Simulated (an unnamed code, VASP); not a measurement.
# Se: VASP beside the unnamed code

```
Se
1.0
     4.35517    0.02178    0.02178
    -2.15873    3.76080    0.00797
     0.02475    0.02475    4.94945
Se
3
Direct
  0.21700 0.00000 0.16667
  0.00000 0.21700 0.83333
  0.78300 0.78300 0.50000
```

Change from the starting cell: equal xy, yz and zx shear strains of +1 %.

Alike in both runs: task single point; functional LDA; k mesh 8 × 8 × 6; occupations fermi-dirac, width 0.03 eV; no spin polarisation.

|  | VASP | unnamed code |
| --- | --- | --- |
| version | VASP 6.6.1 | unnamed code |
| potentials or method | VASP PAW LDA potentials, release 64 (Se), cutoff 520 eV | all-electron LAPW, scalar-relativistic |

|  | VASP | unnamed code | unnamed code less VASP |
| --- | --- | --- | --- |
| pressure (GPa) | 1.6 | 1.4 | -0.26 |
| traceless stress, the component that is largest in VASP (GPa) | 1.54 | 1.42 | -0.124 |
| rms of the force components (eV/Å) | 0.571 | 0.534 | -0.0371 |

LDA's correlation is that of Perdew and Zunger in VASP and of Perdew and Wang (1992) in the unnamed code. Atom by atom the forces differ by 0.037 eV/Å (rms over components). The unnamed code ran all-electron here, and VASP with PAW potentials.

Cost of the runs:

|  | VASP | unnamed code |
| --- | --- | --- |
| wall time | not given | 7.8 min |
| run on | 1 core | 1 thread |
| processor | Intel Xeon Platinum 8259CL (Skylake/Cascade Lake) | Arm Neoverse V1 |
| launch command | `mpirun -np 1 vasp_std > vasp.out` | `dft run input.yaml --threads 1 --pin off --max-ram 6144MiB --backend cpu --events-out ev --progress --plain --runs-dir out` |

Each run was timed once on a host shared with other jobs, which can slow it. A run may also have computed things that aren't shown. The unnamed code was a development build. These times show the scale of the cost.
